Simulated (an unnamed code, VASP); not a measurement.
Two plane-wave programs on PtS2

```
CELL_PARAMETERS angstrom
3.73727 0.00000 0.00000
0.00000 3.73727 0.00000
0.00000 0.00000 9.70080
ATOMIC_POSITIONS crystal
Pt 0.50000 0.00000 0.00000
Pt 0.00000 0.50000 0.50000
S 0.50000 0.50000 0.85417
S 0.50000 0.50000 0.64583
S 0.50000 0.50000 0.14583
S 0.50000 0.50000 0.35417
```

Alike in both runs: functional PBE; k mesh 10 × 10 × 4; occupations gaussian, width 0.1 eV; no spin polarisation.

The unnamed code relaxed the structure, and its values are those at the end. VASP's run is a single point on that final structure, the one shown.

|  | VASP | unnamed code |
| --- | --- | --- |
| version | VASP 6.6.1 | unnamed code |
| potentials or method | VASP PAW PBE potentials, release 64 (Pt_sv_GW, S) | scalar-relativistic, plane waves, PAW |
| plane-wave cutoff (eV) | 570 | 420 |
| valence electrons in the cell | 60 | 60 |

|  | VASP | unnamed code | unnamed code less VASP |
| --- | --- | --- | --- |
| gap on the k mesh at the Fermi level (eV) | none | none | - |
| pressure (GPa) | -0.6 | 0.0 | +0.61 |
| rms of the force components (eV/Å) | 0.050 | 0.003 | -0.0467 |

A gap of «none» marks a metal or a gap that the smearing closes.

Spin-orbit coupling is off throughout.

Time and hardware:

|  | unnamed code | VASP |
| --- | --- | --- |
| wall time | 49 s | not given |
| run on | 1 thread | 1 core |
| processor | Arm Neoverse V2 | Intel Xeon 6975P-C (Granite Rapids) |
| launch command | `dft run input.yaml --threads 1 --pin off --max-ram 2560MiB --backend cpu --events-out ev --progress --plain --runs-dir out` | `mpirun -np 1 vasp_std > vasp.out` |

Each time is that of a single run on a host shared with other jobs, which can slow it. The unnamed code's time covers its whole relaxation, of 3 steps. The unnamed code was a development build.
